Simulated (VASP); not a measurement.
A run of VASP 6.6.1 is set up as follows.

File INCAR:

```
  ALGO = Normal
  EDIFF = 1E-6
  ENCUT = 520
  GGA = PE
  GGA_COMPAT = F
  ISIF = 2
  ISMEAR = -1
  LASPH = T
  LCHARG = F
  LREAL = Auto
  LWAVE = F
  NBANDS = 154
  NELM = 120
  PREC = Accurate
  SIGMA = 0.01
```

File KPOINTS:

```
k-points
0
Gamma
  1 1 1
```

The input POSCAR:

```
Si16O31
1.0
   -5.0813926900      5.0813926900      7.0944098900
    5.0813926900     -5.0813926900      7.0944098900
    5.0813926900      5.0813926900     -7.0944098900
Si O
16 31
Direct
    0.0901792273      0.0846918537      0.7117840956
    0.1364970707      0.6486353090      0.2493557529
    0.6314798622      0.1064029468      0.2248173030
    0.6053760295      0.6455868560      0.7359889755
    0.4658599939      0.2022729063     -0.0528434853
    0.5170972901      0.7522907839      0.5417533475
    0.9996584840      0.2671394233      0.5137390789
    0.9947296258      0.8007753184      0.0154743010
    0.0446709443      0.2804394773      0.0360856779
   -0.0238865919      0.7066615523      0.4656410446
    0.5300728949      0.2572879352      0.5035773962
    0.5002141651      0.7333405091      0.0141464170
    0.1609812044      0.1740064721      0.3031347101
    0.1210327073      0.6430170651      0.7674275022
    0.6621533382      0.1429192107      0.7740093592
    0.6041375482      0.5731378775      0.2396471940
    0.0866627376      0.1586850201      0.8934315407
    0.0163752490      0.6551463887      0.3136484616
    0.5884532052      0.2206241249      0.3691112092
    0.5218832761      0.6888435076      0.8492086251
    0.0211811165      0.4532159215      0.6539991500
    0.0273312478      0.9940090465      0.1361633596
    0.4913899174      0.3833763209      0.1045066840
    0.6106347085      0.9476298208      0.6696056982
    0.2757767907      0.1057872716      0.7750531676
    0.3225397774      0.7248298826      0.4316161206
    0.8225066787      0.1800716812      0.3169348638
    0.8009384227      0.7137475625      0.8915801782
    0.3389879657      0.1555095265      0.3822798430
    0.3078970114      0.6836714529      0.9234951491
    0.8526326984      0.2190525568      0.9419725638
    0.7940301903      0.5892690031      0.3565386717
    0.1431445351      0.2854614242      0.2250394862
    0.1069783988      0.6819670246      0.6231557357
    0.6325636203      0.1999537760      0.6385634211
    0.5758155971      0.6405994113      0.1134568877
    0.1013191038      0.4624869198      0.0919284394
   -0.0188637915      0.8936857364      0.5624929373
    0.5540671837      0.4487731171      0.6098376349
    0.5901437135      0.9261495301      0.1768033991
    0.1370305496      0.2605923443      0.4718458396
    0.0462357968      0.7566495003      0.8731993905
    0.5632745317      0.2172553186      0.8642639465
    0.5572406440      0.6690595950      0.3858394971
    0.5266905259      0.0984272263      0.0347615331
    1.0132153740      0.1754576451      0.6116915558
    1.0985870734      0.7483377208      0.1553732506
```

Potentials or basis: VASP PAW PBE potentials, release 64 (Si, O).

Run with:

```console
$ cat potpaw_PBE.64/Si/POTCAR potpaw_PBE.64/O/POTCAR > POTCAR
$ mpirun -np 1 vasp_gam > vasp.out
```

Problem. Predict the largest force.

Solution. 0.052 eV/Å.

Problem. What does it give for the band gap on the k mesh?

Solution. 5.64 eV.

Problem. Estimate the pressure.

Solution. -0.5 GPa.

Forces in eV/Å, atoms in the order of the input:
```
Si   0.010 -0.022 -0.021
Si   0.017 -0.013  0.025
Si  -0.008 -0.013 -0.005
Si  -0.019 -0.031  0.012
Si  -0.014 -0.019 -0.008
Si   0.017  0.049 -0.001
Si   0.010  0.005 -0.016
Si   0.015 -0.007 -0.008
Si   0.001  0.013  0.006
Si  -0.021  0.001  0.006
Si   0.014  0.011  0.023
Si  -0.008  0.004 -0.014
Si   0.017  0.002  0.008
Si   0.012  0.023 -0.005
Si  -0.007  0.008  0.016
Si   0.001  0.000 -0.002
O    0.002 -0.006  0.009
O   -0.005  0.008  0.006
O   -0.012  0.000  0.007
O    0.012  0.007  0.011
O    0.001  0.002  0.002
O    0.014  0.016  0.008
O   -0.003  0.001  0.006
O   -0.003 -0.004  0.015
O   -0.004 -0.001 -0.004
O   -0.004  0.002 -0.007
O    0.008  0.011  0.003
O   -0.009 -0.015 -0.002
O    0.003  0.008  0.006
O   -0.034 -0.003  0.011
O    0.023 -0.010  0.005
O    0.006 -0.007  0.004
O   -0.016 -0.001 -0.006
O    0.006 -0.012 -0.011
O    0.006  0.000 -0.003
O    0.000 -0.003 -0.017
O   -0.008  0.000 -0.010
O   -0.004  0.007  0.005
O   -0.036  0.000 -0.030
O    0.016 -0.006 -0.003
O    0.002 -0.012 -0.003
O   -0.004  0.005  0.009
O   -0.018 -0.002 -0.020
O    0.029  0.003 -0.027
O    0.011 -0.001 -0.003
O   -0.009  0.012  0.017
O   -0.006 -0.009  0.007
```

Caveat: the k points lie up to 0.76 Å⁻¹ apart.

Time and hardware: the PBE single point behind this (47 atoms in its input) took 8.6 min on one MPI rank of Intel Xeon 8259CL. The host was shared with other jobs, which can slow a run.
